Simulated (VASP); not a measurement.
Runs of VASP 6.6.1 on Mg. The structure is that of space group Fd-3m (No. 227), or close to it. The cells are those of the table. This isn't the form of Mg at room conditions, which is hcp.

```csv
task,cell,k mesh,cutoff (eV),gap on the mesh (eV),pressure (GPa)
single point,"a = 4.655 Å, angles 60.0°, 2 atoms",12 × 12 × 12,520,none,(a)
single point,"a = 4.735 Å, angles 60.0°, 2 atoms",12 × 12 × 12,520,none,-0.1
relaxation of cell and atoms,"relaxed from a = 4.243 Å, angles 60.0°, 2 atoms",12 × 12 × 12,600,none,0.0
single point,"a = 4.102 Å, angles 60.0°, 2 atoms",15 × 15 × 15,520,none,12.4
```

Alike in all rows: level LDA; potentials or basis VASP PAW LDA potentials, release 64 (Mg); no spin polarisation; smearing fermi-dirac 0.08 eV.

Estimate the missing entries.

(a) 0.6.

Caveats: the cell stands under pressure (at least some runs).

A gap of «none» marks levels without a gap at the run's occupations.

Wall time of the runs with 2 atoms in the input: LDA single point (3 runs), 20 to 29 s each; LDA cell relaxation, 47 s. They ran on one MPI rank of various Intel Xeon processors. Each time covers all that its run computed. The hosts were shared with other jobs, which can slow a run.
